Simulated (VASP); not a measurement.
Input of a VASP 6.6.1 run:

The input INCAR:

```
PREC = Accurate
ENCUT = 400
EDIFF = 1E-6
ISMEAR = -1
SIGMA = 0.1
LREAL = F
LASPH = T
NELM = 120
ALGO = Normal
ISIF = 2
LWAVE = F
LCHARG = T
GGA = PS
LELF = T
LVHAR = T
NBANDS = 36
GGA_COMPAT = F
NELMDL = -8
```

The input KPOINTS:

```
regular mesh
0
Gamma
  3 3 1
```

File POSCAR:

```
Al12Ga
1.0
    5.7275650000      0.0000000000      0.0000000000
    2.8637820000      4.9602170000      0.0000000000
    0.0000000000      0.0000000000     15.6765370000
Al Ga
12 1
Direct
    0.1666684945      0.1666660955      0.0637895984
    0.6666715499      0.1666660955      0.0637895984
    0.1666709227      0.6666643818      0.0637895984
    0.6666739781      0.6666643818      0.0637895984
   -0.1551932575      0.2862576375      0.2029912601
    0.3455855595      0.3003497629      0.2219431498
   -0.1317663266      0.7699259932      0.2370740426
    0.3652946011      0.8086339771      0.2110159916
    0.0011201305     -0.0146364564      0.4173051740
    0.4619772131     -0.0093947503      0.3782723187
   -0.0047871015      0.4753219466      0.3803199648
    0.5279761073      0.4220581479      0.3531902486
    0.5021356235     -0.3808301129      0.4940376819
```

Potentials or basis: VASP PAW PBE potentials, release 64 (Al, Ga_d).

Run with:

```bash
$ cat potpaw_PBE.64/Al/POTCAR potpaw_PBE.64/Ga_d/POTCAR > POTCAR
$ mpirun -np 1 vasp_std > vasp.out
```

Task: Estimate the band gap on the k mesh.

Result: Zero (an odd number of electrons rules out a gap without spin polarisation).

Task: Estimate the largest force.

Result: 0.827 eV/Å.

Forces in eV/Å, atoms in the order of the input:
```
Al  -0.007 -0.142  0.052
Al  -0.125 -0.072 -0.048
Al   0.107  0.061  0.376
Al  -0.057 -0.142  0.108
Al   0.163  0.051  0.703
Al  -0.155 -0.249 -0.524
Al   0.105  0.653 -0.277
Al  -0.419 -0.150  0.269
Al  -0.418 -0.313 -0.641
Al   0.561 -0.343 -0.287
Al   0.030  0.242  0.130
Al   0.023  0.078 -0.309
Ga   0.192  0.327  0.448
```

Caveat: the k points lie up to 0.42 Å⁻¹ apart, too coarse for converged energies and pressures of a metal; there is no dipole correction, which matters where the two faces differ; the PAW data sets were made with another functional, which shifts forces and pressure a little.

The PBEsol single point behind this (13 atoms in its input) took 78 s of wall time on one MPI rank of Intel Xeon 8481C. The host was shared with other jobs.
